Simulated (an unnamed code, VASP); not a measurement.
## Sn3Bi2O3 in VASP and in the unnamed code

```
CELL_PARAMETERS angstrom
3.59567 0.00000 0.00000
-1.79784 3.11394 0.00000
0.00000 0.00000 15.67508
ATOMIC_POSITIONS crystal
Sn 0.66667 0.33333 0.33231
Sn 0.33333 0.66667 0.66769
Sn 0.00000 0.00000 0.50000
Bi 0.33333 0.66667 0.10069
Bi 0.66667 0.33333 0.89931
O 0.66667 0.33333 0.17018
O 0.33333 0.66667 0.82982
O 0.00000 0.00000 0.00000
```

Alike in both runs: functional PBE; k mesh 12 × 12 × 2; occupations gaussian, width 0.1 eV; no spin polarisation.

The unnamed code relaxed the structure, and its values are those at the end. VASP's run is a single point on that final structure, the one shown.

|  | VASP | unnamed code |
| --- | --- | --- |
| version | VASP 6.6.1 | unnamed code |
| potentials or method | VASP PAW PBE potentials, release 64 (Sn_d, Bi_d, O) | scalar-relativistic, plane waves, PAW |
| plane-wave cutoff (eV) | 600 | 420 |
| valence electrons in the cell | 90 | 90 |

|  | VASP | unnamed code | unnamed code less VASP |
| --- | --- | --- | --- |
| gap on the k mesh at the Fermi level (eV) | none | none | - |
| pressure (GPa) | 0.0 | 0.0 | +0.02 |
| rms of the force components (eV/Å) | 0.009 | 0.000 | -0.0087 |

A gap of «none» marks a metal or a gap that the smearing closes.

Neither program's run includes spin-orbit coupling.

Time and hardware:

- unnamed code: 223 s of wall time on 1 thread of an Arm Neoverse V2, started by `dft run input.yaml --threads 1 --pin off --max-ram 2560MiB --backend cpu --events-out ev --progress --plain --runs-dir out`.

Each run was timed once on a host shared with other jobs, which can slow it. The unnamed code's time covers its whole relaxation, of 12 steps. The unnamed code was a development build. These times show the scale of the cost.
